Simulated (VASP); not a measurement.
The system is Pt.

```xyz
1
Lattice="0.0000 1.9609 1.9609 1.9609 0.0000 1.9609 1.9609 1.9609 0.0000" Properties=species:S:1:pos:R:3 pbc="T T T"
Pt    0.0000    0.0000    0.0000
```

```yaml
Program: VASP 6.6.1
Task: relaxation of cell and atoms
Functional: LDA
Potentials_or_basis: VASP PAW LDA potentials, release 64 (Pt)
Cutoff: 500 eV
k_mesh: 11 × 11 × 11
Occupations: gaussian, width 0.1 eV
Spin: no spin polarisation
```

At the start: pressure -5.8 GPa; volume 15.08 Å³/atom.

How do energy, volume and symmetry change on relaxing?

Over 3 steps the energy falls by 5.6 meV/atom and the volume is 14.79 Å³/atom (-1.9 %); space group Fm-3m (No. 225, to 0.1 Å) before and after.

The path:
```csv
step,energy change (eV),largest force (eV/Å),pressure (GPa),volume (Å³)
1,0.0000,0.0000,-5.84,15.08
2,0.0504,0.0000,22.00,13.91
3,-0.0056,0.0000,-0.16,14.79
```

Final structure:
```yaml
crystal:
  lattice:
    - [0.00000, 1.94817, 1.94817]
    - [1.94817, 0.00000, 1.94817]
    - [1.94817, 1.94817, 0.00000]
  atoms:
    - { symbol: Pt, position: [0.00000, 0.00000, 0.00000] }
```

Run time: the LDA cell relaxation behind this took 17 s (wall time) on one MPI rank of Intel Xeon 8481C. The command was `mpirun -np 1 vasp_std > vasp.out`. The host was shared with other jobs, which can slow a run.
